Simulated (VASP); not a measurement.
# K16Br17 (a cell with a defect) in VASP: single point with PBE

Aim: the single point of K16Br17 (a cell with a defect) with PBE.

All numbers are computed with VASP 6.6.1; they aren't measurements. Logs are shortened: lines on timing, memory, paths and dates and some standing lists are left out, and cuts for length are marked.

### 1 The cell of the first run

The cell holds a defect, 33 atoms: a = 11.605 Å, b = 11.605 Å, c = 11.605 Å, α = 109.47°, β = 109.47°, γ = 109.47°.

### 2 Single point, PBE, collinear spin (with an interstitial atom, then relaxed in part)

INCAR

```
SYSTEM = K16Br17
ALGO = Normal ; EDIFF = 1E-6
ENCUT = 520 ; GGA = PE
ISIF = 2 ; ISMEAR = 0
ISPIN = 2 ; KPAR = 2
LASPH = .True. ; LCHARG = .False.
LORBIT = 11 ; LREAL = Auto
LWAVE = .False. ; MAGMOM = 0.111 0 0 0 0 0 0 0 0 0 0 0 0 0.111 0.111 0.111 0.111 0 0 0 0 0 0 0 0 0.111 0 0 0.111 0.111 0 0 0.111
NBANDS = 158 ; NELM = 150
PREC = Accurate ; SIGMA = 0.01
```

KPOINTS

```
Automatic mesh
0
Gamma
  2 2 2
  0.5 0.5 0.5
```

POSCAR

```
K16Br17
1.0
   -6.6999344334     -6.6999344334      6.6999344334
    6.6999344334      6.6999344334      6.6999344334
   -6.6999344334      6.6999344334     -6.6999344334
K Br
16 17
Direct
    0.2677649451      0.5177649451      0.2677649451
    0.5068744646      0.5054701185      0.0000000000
    0.2554701185      0.7568744646      0.0000000000
    0.7445298815      0.5014043461      0.7445298815
    0.4931255354      0.7431255354      0.7485956539
    0.2514043461     -0.0054701185      0.7445298815
    0.0000000000      0.5054701185      0.5068744646
    0.7485956539      0.7431255354      0.4931255354
    0.4931255354     -0.0014043461      0.4931255354
    0.2554701185      0.2500000000      0.5068744646
    0.0000000000      0.7568744646      0.2554701185
    0.7445298815     -0.0054701185      0.2514043461
    0.5068744646      0.2500000000      0.2554701185
    0.0000000000     -0.0177649451      0.0000000000
    0.7322350549      0.2500000000      0.0000000000
    0.0000000000      0.2500000000      0.7322350549
    0.0000000000      0.5391864386      0.0000000000
    0.2528622896      0.5028622896      0.7539316344
    0.0000000000      0.7510693448      0.7471377104
    0.4989306552      0.4960683656      0.4989306552
    0.2460683656      0.7489306552      0.4989306552
    0.0000000000     -0.0028622896      0.5010693448
    0.7539316344      0.5028622896      0.2528622896
    0.4989306552      0.7489306552      0.2460683656
    0.2528622896      0.0039316344      0.2528622896
    0.0000000000      0.2500000000      0.2891864386
    0.7471377104      0.7510693448      0.0000000000
    0.5010693448     -0.0028622896      0.0000000000
    0.2891864386      0.2500000000      0.0000000000
    0.7108135614     -0.0391864386      0.7108135614
    0.5010693448      0.2500000000      0.7471377104
    0.7471377104      0.2500000000      0.5010693448
    0.0000000000      0.2500000000      0.0000000000
```

Potentials or basis: VASP PAW PBE potentials, release 64 (K_sv, Br).

On the command line:

```
cat potpaw_PBE.64/K_sv/POTCAR potpaw_PBE.64/Br/POTCAR > POTCAR
mpirun -np 4 vasp_std > vasp.out
```

OUTCAR:

```text
SYSTEM = K16Br17
   EDIFF = 1E-6
   ENCUT = 520
   GGA = PE
   ISIF = 2
   ISMEAR = 0
   ISPIN = 2
   LASPH = .True.
   LORBIT = 11
   LREAL = Auto
   NELM = 150
   PREC = Accurate

 ion  position               nearest neighbor table
   1  0.268  0.518  0.268-  33 3.11  21 3.25  20 3.25  24 3.25
   2  0.507  0.505  0.000-  29 3.19  27 3.26
   3  0.255  0.757  0.000-  17 3.19  28 3.26
   4  0.745  0.501  0.745-  17 3.19  20 3.26
   5  0.493  0.743  0.749-  30 3.19  18 3.26
   6  0.251  0.995  0.745-  29 3.19  21 3.26
   7  0.000  0.505  0.507-  26 3.19  19 3.26
   8  0.749  0.743  0.493-  30 3.19  23 3.26
   9  0.493  0.999  0.493-  30 3.19  25 3.26
  10  0.255  0.250  0.507-  26 3.19  31 3.26
  11  0.000  0.757  0.255-  17 3.19  22 3.26
  12  0.745  0.995  0.251-  26 3.19  24 3.26
  13  0.507  0.250  0.255-  29 3.19  32 3.26
  14  0.000  0.982  0.000-  33 3.11  27 3.25  19 3.25  25 3.25
  15  0.732  0.250  0.000-  33 3.11  31 3.25  28 3.25  23 3.25
  16  0.000  0.250  0.732-  33 3.11  32 3.25  22 3.25  18 3.25
  17  0.000  0.539  0.000-   3 3.19   4 3.19  11 3.19
  18  0.253  0.503  0.754-  16 3.25   5 3.26
  19  0.000  0.751  0.747-  14 3.25   7 3.26
  20  0.499  0.496  0.499-   1 3.25   4 3.26
  21  0.246  0.749  0.499-   1 3.25   6 3.26
  22  0.000  0.997  0.501-  16 3.25  11 3.26
  23  0.754  0.503  0.253-  15 3.25   8 3.26
  24  0.499  0.749  0.246-   1 3.25  12 3.26
  25  0.253  0.004  0.253-  14 3.25   9 3.26
  26  0.000  0.250  0.289-   7 3.19  10 3.19  12 3.19
  27  0.747  0.751  0.000-  14 3.25   2 3.26
  28  0.501  0.997  0.000-  15 3.25   3 3.26
  29  0.289  0.250  0.000-   2 3.19   6 3.19  13 3.19
  30  0.711  0.961  0.711-   5 3.19   8 3.19   9 3.19
  31  0.501  0.250  0.747-  15 3.25  10 3.26
  32  0.747  0.250  0.501-  16 3.25  13 3.26
  33  0.000  0.250  0.000-   1 3.11  14 3.11  15 3.11  16 3.11

  LATTYP: Found a body centered cubic cell.
 ALAT       =    13.3998688668

  Lattice vectors:

 A1 = (  -6.6999344334,  -6.6999344334,   6.6999344334)
 A2 = (   6.6999344334,   6.6999344334,   6.6999344334)
 A3 = (  -6.6999344334,   6.6999344334,  -6.6999344334)

Analysis of symmetry for initial positions (statically):
=====================================================================
 Subroutine PRICEL returns:
 Original cell was already a primitive cell.

 Routine SETGRP: Setting up the symmetry group for a
 body centered cubic supercell.

 Subroutine GETGRP returns: Found 24 space group operations
 (whereof  6 operations were pure point group operations)
 out of a pool of 48 trial point group operations.

The static configuration has the point symmetry C_3v.
 The point group associated with its full space group is T_d .

Analysis of symmetry for dynamics (positions and initial velocities):
=====================================================================
 Subroutine PRICEL returns:
 Original cell was already a primitive cell.

 Routine SETGRP: Setting up the symmetry group for a
 body centered cubic supercell.

 Subroutine GETGRP returns: Found 24 space group operations
 (whereof  6 operations were pure point group operations)
 out of a pool of 48 trial point group operations.

The dynamic configuration has the point symmetry C_3v.
 The point group associated with its full space group is T_d .

Analysis of structural, dynamic, and magnetic symmetry:
=====================================================================
 Subroutine PRICEL returns:
 Original cell was already a primitive cell.

 Routine SETGRP: Setting up the symmetry group for a
 body centered cubic supercell.

 Subroutine GETGRP returns: Found 24 space group operations
 (whereof  6 operations were pure point group operations)
 out of a pool of 48 trial point group operations.

The overall configuration has the point symmetry C_3v.
 The point group associated with its full space group is T_d .

 Subroutine INISYM returns: Found 24 space group operations
 (whereof  6 operations are pure point group operations),
 and found     1 'primitive' translations

[... 115 lines left out ...]
   k-points           NKPTS =      2   k-points in BZ     NKDIM =      2   number of bands    NBANDS=    158
   number of dos      NEDOS =    301   number of ions     NIONS =     33
   total plane-waves  NPLWV = 729000
   dimension x,y,z NGX =    90 NGY =   90 NGZ =   90
   dimension x,y,z NGXF=   180 NGYF=  180 NGZF=  180
   ions per type =              16  17
   NGX,Y,Z   is equivalent  to a cutoff of  12.89, 12.89, 12.89 a.u.
   NGXF,Y,Z  is equivalent  to a cutoff of  25.79, 25.79, 25.79 a.u.
 SYSTEM =  K16Br17
   PREC   = accura    normal or accurate (medium, high low for compatibility)
   ISTART =      0    job   : 0-new  1-cont  2-samecut
   ICHARG =      2    charge: 1-file 2-atom 10-const
   ISPIN  =      2    spin polarized calculation?
   LNONCOLLINEAR =      F non collinear calculations
   LSORBIT =      F    spin-orbit coupling
   LASPH  =      T    aspherical Exc in radial PAW
   ENCUT  =  520.0 eV  38.22 Ry    6.18 a.u.  21.58 21.58 21.58*2*pi/ulx,y,z
   NELM   =    150;   NELMIN=  2; NELMDL= -5     # of ELM steps
   EDIFF  = 0.1E-05   stopping-criterion for ELM
   LREAL  =      T    real-space projection
   EDIFFG = 0.1E-04   stopping-criterion for IOM
   NSW    =      0    number of steps for IOM
   IBRION =     -1    ionic relax: 0-MD 1-quasi-New 2-CG
   NFREE  =      0    steps in history (QN), initial steepest desc. (CG)
   ISIF   =      2    stress and relaxation
   ISYM   =      2    0-nonsym 1-usesym 2-fastsym
   POTIM  = 0.5000    time-step for ionic-motion
   TEBEG  =    0.0;   TEEND  =   0.0 temperature during run
   PSTRESS=    0.0 pullay stress
   NELECT =     263.0000    total number of electrons
   NUPDOWN=      -1.0000    fix difference up-down
   EMIN   =  10.00;   EMAX   =-10.00  energy-range for DOS
   EFERMI =   0.00;   METHOD = LEGACY
   ISMEAR =     0;   SIGMA  =   0.01  broadening in eV -4-tet -1-fermi 0-gaus
   EFERMI_NEDOS =   21; number of points for ismear=-14 and -15
   IALGO  =     38    algorithm
   IMIX   =      4    mixing-type and parameters
     AMIX     =   0.40;   BMIX     =  1.00
     AMIX_MAG =   1.60;   BMIX_MAG =  1.00
  volume/ion in A,a.u.               =      36.46       246.01
  Fermi-wavevector in a.u.,A,eV,Ry     =   0.986210  1.863667 13.233173  0.972611
  Thomas-Fermi vector in A             =   2.117574
   LORBIT       =     11    0 simple, 1 ext, 2 COOP (PROOUT), +10 PAW based schemes
   GGA     = PE    functional components
   LHFCALC =     F    Hartree Fock is set to
   AEXX    =    0.0000 exact exchange contribution
   IVDW    =     0    specifies the selected vdW correction
   LEPSILON=     F    determine dielectric tensor
   LRPA    =     F    only Hartree local field effects (RPA)
 spin polarized calculation
 Gauss-broadening in eV      SIGMA  =   0.01
  energy-cutoff  :      520.00
  volume of cell :     1203.02
 maximum number of plane-waves:     32516
 NGX is ok and might be reduce to    90

 number of electron     262.9999990 magnetization       1.0000001

 Free energy of the ion-electron system (eV)
  ---------------------------------------------------
  ext. energy  EPLUGINS =         0.00000000
  ---------------------------------------------------
  free energy    TOTEN  =       -99.48730238 eV

  energy without entropy =      -99.48111050  energy(sigma->0) =      -99.48420644

 E-fermi :  -1.1460     XC(G=0):  -7.3128

 val. band max:       -1.1513212452   @ k =   0.2500   0.2500   0.2500
 cond. band min:      -1.1453784087   @ k =  -0.2500   0.2500   0.2500
 fundamental gap:      0.0059428365
 Fermi energy:        -1.1460293364

 spin component 1

 k-point     1 :       0.2500    0.2500    0.2500
  band No.  band energies     occupation
      1     -29.6677      1.00000
      2     -29.6668      1.00000
      3     -29.6668      1.00000
      4     -29.6668      1.00000
      5     -29.5714      1.00000
      6     -29.5714      1.00000
[... 281 lines left out ...]
    142       4.8286      0.00000
    143       4.8286      0.00000
 Fermi energy:        -1.1460293364

 spin component 2

 k-point     1 :       0.2500    0.2500    0.2500
  band No.  band energies     occupation
      1     -29.6666      1.00000
      2     -29.6658      1.00000
      3     -29.6658      1.00000
      4     -29.6658      1.00000
      5     -29.5711      1.00000
      6     -29.5711      1.00000
[... 281 lines left out ...]
    142       4.8328      0.00000
    143       4.8328      0.00000
 [bands above 143 left out]

------------------------ aborting loop because EDIFF is reached ----------------------------------------

  FORCE on cell =-STRESS in cart. coord.  units (eV):
  Direction    XX          YY          ZZ          XY          YZ          ZX
  --------------------------------------------------------------------------------------
  -------------------------------------------------------------------------------------
  Total        6.2689929      6.2689929      6.2689929      0.0000000      0.0000000      0.0000000
  in kB        8.3490432      8.3490432      8.3490432      0.0000000      0.0000000      0.0000000
  external PRESSURE =       8.3490432 kB  Pullay stress =       0.0000000 kB

 VOLUME and BASIS-vectors are now :
 -----------------------------------------------------------------------------
  energy-cutoff  :      520.00
  volume of cell :     1203.02
      direct lattice vectors                 reciprocal lattice vectors
    -6.699934433 -6.699934433  6.699934433    -0.074627596  0.000000000  0.074627596
     6.699934433  6.699934433  6.699934433     0.000000000  0.074627596  0.074627596
    -6.699934433  6.699934433 -6.699934433    -0.074627596  0.074627596  0.000000000

 POSITION                                       TOTAL-FORCE (eV/Angst)
 -----------------------------------------------------------------------------------
     -0.11902      3.46899      3.46899        -0.001597      0.001597      0.001597
     -0.00941     -0.00941      6.78264        -0.003325     -0.003325      0.010914
      3.35938      3.35938      6.78264         0.003325      0.003325      0.010914
     -6.61723      3.35938      3.35938         0.010914      0.003325      0.003325
     -3.34056      6.69053      3.26726         0.003325     -0.003325     -0.010914
     -0.00941      9.96719      3.35938        -0.003325     -0.010914      0.003325
[... 25 lines left out ...]
     -6.68792      0.02634      3.32363        -0.007503     -0.003916      0.003916
      1.67498      1.67498      1.67498         0.000000     -0.000000      0.000000
 -----------------------------------------------------------------------------------
    total drift:                               -0.000003      0.000003      0.000004

  FREE ENERGIE OF THE ION-ELECTRON SYSTEM (eV)
  ---------------------------------------------------
  free  energy   TOTEN  =       -99.4873023776 eV

  energy  without entropy=      -99.4811105017  energy(sigma->0) =      -99.48420644

 total charge

# of ion       s       p       d       tot
------------------------------------------
    1        1.957   5.580   0.024   7.561
    2        1.957   5.580   0.024   7.562
    3        1.957   5.580   0.024   7.562
    4        1.957   5.580   0.024   7.562
    5        1.957   5.580   0.024   7.562
    6        1.957   5.580   0.024   7.562
[... 25 lines left out ...]
   32        1.599   3.301   0.001   4.901
   33        1.621   3.226   0.008   4.855
--------------------------------------------------
tot         58.551 145.182   0.419 204.153

 magnetization (x)

# of ion       s       p       d       tot
------------------------------------------
    1        0.000   0.001   0.000   0.001
    2        0.000   0.000   0.000   0.000
    3        0.000   0.000   0.000   0.000
    4        0.000   0.000   0.000   0.000
    5        0.000   0.000   0.000   0.000
    6        0.000   0.000   0.000   0.000
[... 25 lines left out ...]
   32        0.000   0.003   0.000   0.003
   33        0.010   0.279   0.001   0.290
--------------------------------------------------
tot          0.027   0.695   0.004   0.726
```

It took 7.6 min on 4 MPI ranks of Intel Xeon Platinum 8488C (Sapphire Rapids), shared host; peak memory 1.1 GiB.

What came out:

- Free energy: -99.4873 eV
- Pressure: 0.8 GPa
- Largest force: 0.031 eV/Å
- Band gap on the k mesh: zero (filled and empty bands overlap)
- Net moment: 1.00 μB per cell
- Site moments: K +0.00; Br +0.10, +0.00, +0.29 (each value once) μB
- Valence electrons inside the program's atomic spheres: K 7.56; Br 4.87, 4.90, 4.86 (each value once)

Forces on the atoms (eV/Å):
```
K   -0.002  0.002  0.002
K   -0.003 -0.003  0.011
K    0.003  0.003  0.011
K    0.011  0.003  0.003
K    0.003 -0.003 -0.011
K   -0.003 -0.011  0.003
K   -0.003  0.011 -0.003
K    0.003 -0.011 -0.003
K    0.011 -0.003 -0.003
K   -0.011  0.003 -0.003
K    0.003  0.011  0.003
K   -0.003  0.003 -0.011
K   -0.011 -0.003  0.003
K   -0.002 -0.002 -0.002
K    0.002  0.002 -0.002
K    0.002 -0.002  0.002
Br  -0.018 -0.018 -0.018
Br   0.004 -0.004 -0.008
Br  -0.004  0.008 -0.004
Br   0.008  0.004  0.004
Br  -0.004 -0.008  0.004
Br   0.004  0.008  0.004
Br   0.004 -0.008 -0.004
Br  -0.004  0.004 -0.008
Br   0.008 -0.004 -0.004
Br   0.018 -0.018  0.018
Br  -0.004 -0.004  0.008
Br   0.004  0.004  0.008
Br   0.018  0.018 -0.018
Br  -0.018  0.018  0.018
Br  -0.008  0.004 -0.004
Br  -0.008 -0.004  0.004
Br   0.000  0.000  0.000
```

Levels at points of the mesh, in eV from the Fermi level:
Spin up:
```
           k point  band 130  band 131  band 132  band 133  band 134  band 135
(0.25, 0.25, 0.25)     -0.25     -0.25     -0.25      4.96      4.96      4.96
```
Spin down:
| k point | band 128 | band 129 | band 130 | band 131 | band 132 | band 133 | band 134 | band 135 |
| --- | --- | --- | --- | --- | --- | --- | --- | --- |
| (0.25, 0.25, 0.25) | -0.78 | -0.75 | -0.01 | -0.01 | -0.01 | 4.97 | 4.97 | 4.97 |

Caveat: the cell differs from its parent crystal (with an interstitial atom, then relaxed in part).
